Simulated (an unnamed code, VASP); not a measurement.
**Te2Mo: VASP beside the unnamed code**

```xyz
3
Lattice="3.4665 0.0000 0.0000 -1.7333 3.0021 0.0000 0.0000 0.0000 17.5198" Properties=species:S:1:pos:R:3 pbc="T T T"
Te    0.0000    2.0014   15.7246
Te    0.0000    2.0014    1.7952
Mo    0.0000    0.0000    0.0800
```

Alike in both runs: task single point; functional LDA; k mesh 12 × 12 × 2; occupations gaussian, width 0.05 eV; no spin polarisation.

|  | VASP | unnamed code |
| --- | --- | --- |
| version | VASP 6.6.1 | unnamed code |
| potentials or method | VASP PAW LDA potentials, release 64 (Te, Mo_sv) | scalar-relativistic, plane waves, PAW |
| plane-wave cutoff (eV) | 520 | 420 |
| valence electrons in the cell | 26 | 46 |

VASP gave:

| Item | Value |
| --- | --- |
| gap on the k mesh at the Fermi level (eV) | 1.25 |
| least direct gap on the mesh (eV) | 1.25 |
| rms of the force components (eV/Å) | 0.765 |

Problem. Which values does the unnamed code return?

Solution. gap on the k mesh at the Fermi level (eV): 1.25; least direct gap on the mesh (eV): 1.25; rms of the force components (eV/Å): 0.754.

LDA's correlation is that of Perdew and Zunger in VASP and of Perdew and Wang (1992) in the unnamed code. Atom by atom the forces differ by 0.029 eV/Å (rms over components). VASP's potentials hold 26 valence electrons a cell and the unnamed code's 46, so a difference there can come from the potentials and not from the codes.

Spin-orbit coupling is off throughout.

Cost of the runs:

|  | VASP | unnamed code |
| --- | --- | --- |
| wall time | not given | 34 s |
| run on | 1 core | 1 thread |
| processor | Intel Xeon Platinum 8488C (Sapphire Rapids) | AMD EPYC (Zen 3) |
| launch command | `mpirun -np 1 vasp_std > vasp.out` | `dft run input.yaml --threads 1 --pin off --max-ram 2560MiB --backend cpu --events-out ev --progress --plain --runs-dir out` |

Each time is that of a single run on a shared host, so it is rough. A run may also have computed things that aren't shown. The unnamed code was a development build.
